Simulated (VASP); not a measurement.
Set up this calculation in VASP 6.6.1, as the native input.

| Property | Result |
| --- | --- |
| Task | single point |
| Functional | PBE |
| Potentials or basis | VASP PAW PBE potentials, release 64 (Cs_sv, H, F) |
| Cutoff | 520 eV |
| k mesh | 6 × 6 × 8 |
| Occupations | gaussian, width 0.1 eV |
| Spin | collinear spin |
| Starting moments | [0.0, 0.0, 0.44, 0.44, 0.44, 0.68, 0.44, 0.61] μB |
| Dipole correction | no |
| Further INCAR settings | ALGO = Normal; EDIFF = 1e-06; NBANDS = 29 |

The structure of Cs2H5F lies in POSCAR:

```
Cs2H5F
1.0
    6.3712879174      0.0000000000      0.0000000000
    0.0000000000      6.3712879174      0.0000000000
    0.0000000000      0.0000000000      4.4423438776
Cs H F
2 5 1
Direct
    0.0000000000      0.5000000000      0.5000000000
    0.5000000000      0.0000000000      0.5000000000
    0.7842769506      0.7842769506      0.0000000000
    0.2157230494      0.7842769506      0.0000000000
    0.7842769506      0.2157230494      0.0000000000
    0.0000000000      0.0000000000      0.5000000000
    0.2157230494      0.2157230494      0.0000000000
    0.0000000000      0.0000000000      0.0000000000
```

The cell was generated, and may not be a known phase.

One way to write it, as run:

INCAR

```
SYSTEM = Cs2H5F
PREC = Accurate
ENCUT = 520
EDIFF = 1E-6
ISMEAR = 0
SIGMA = 0.1
LREAL = .FALSE.
LASPH = .TRUE.
NELM = 150
ALGO = Normal
ISIF = 2
LWAVE = .FALSE.
LCHARG = .FALSE.
ISPIN = 2
MAGMOM = 0 0 0.44 0.44 0.44 0.68 0.44 0.61
LORBIT = 11
GGA = PE
NBANDS = 29
```

KPOINTS

```
regular mesh
0
G
  6 6 8
  0 0 0
```

Potentials or basis: VASP PAW PBE potentials, release 64 (Cs_sv, H, F).

Command:

```sh
$ cat potpaw_PBE.64/Cs_sv/POTCAR potpaw_PBE.64/H/POTCAR potpaw_PBE.64/F/POTCAR > POTCAR
$ mpirun -np 1 vasp_std > vasp.out
```

It gave:

```
Pressure                                              : -0.1 GPa
Band gap on the k mesh                                : zero (filled and empty bands overlap)
Net moment                                            : 4.00 μB per cell
Site moments                                          : Cs +0.05; H +0.24, +0.33 (each value once); F +0.54 μB
Valence electrons inside the program's atomic spheres : Cs 6.56; H 0.42, 0.40 (each value once); F 5.93
```

Caveat: spin-orbit coupling is left out, which moves the levels of the heavy elements.

Wall time 9.4 min on 1 thread of Intel Xeon 8259CL, on a shared host, peak memory 0.59 GiB.
